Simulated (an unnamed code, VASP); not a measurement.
# One calculation of InP, two programs

```xyz
2
Lattice="2.8805 2.8805 0.0000 -2.8805 2.8805 0.0000 0.0000 2.8805 3.0039" Properties=species:S:1:pos:R:3 pbc="T T T"
In    0.0000    0.0000    0.0000
P     1.4402    4.3207    1.5020
```

Change from the starting cell: film at in-plane strain -0.02.

Alike in both runs: task single point; functional PBEsol; k mesh 8 × 8 × 8; occupations fermi-dirac, width 0.01 eV; non-collinear spin, spin-orbit coupling.

```csv
,VASP,unnamed code
version,VASP 6.6.1,unnamed code
potentials or method,"VASP PAW PBE potentials, release 64 (In_d, P), cutoff 520 eV",all-electron LAPW
```

|  | VASP | unnamed code | unnamed code less VASP |
| --- | --- | --- | --- |
| pressure (GPa) | 1.2 | 1.2 | -0.02 |
| traceless stress, the component that is largest in VASP (GPa) | -1.27 | -1.27 | 0.000 |

VASP's potentials were made for PBE, not for PBEsol. The unnamed code ran all-electron here, and VASP with PAW potentials.

Run times:

|  | VASP | unnamed code |
| --- | --- | --- |
| wall time | not given | 115 s |
| run on | 1 core | 1 thread |
| processor | Intel Xeon 8259CL | Intel Xeon at 2.3 GHz |
| launch command | `mpirun -np 1 vasp_ncl > vasp.out` | `dft run input.yaml --threads 1 --pin off --max-ram 3072MiB --backend cpu --events-out ev --progress --plain --runs-dir out` |

Each time is that of a single run on a shared host, so it is rough. A run may also have computed things that aren't shown. The unnamed code was a development build.
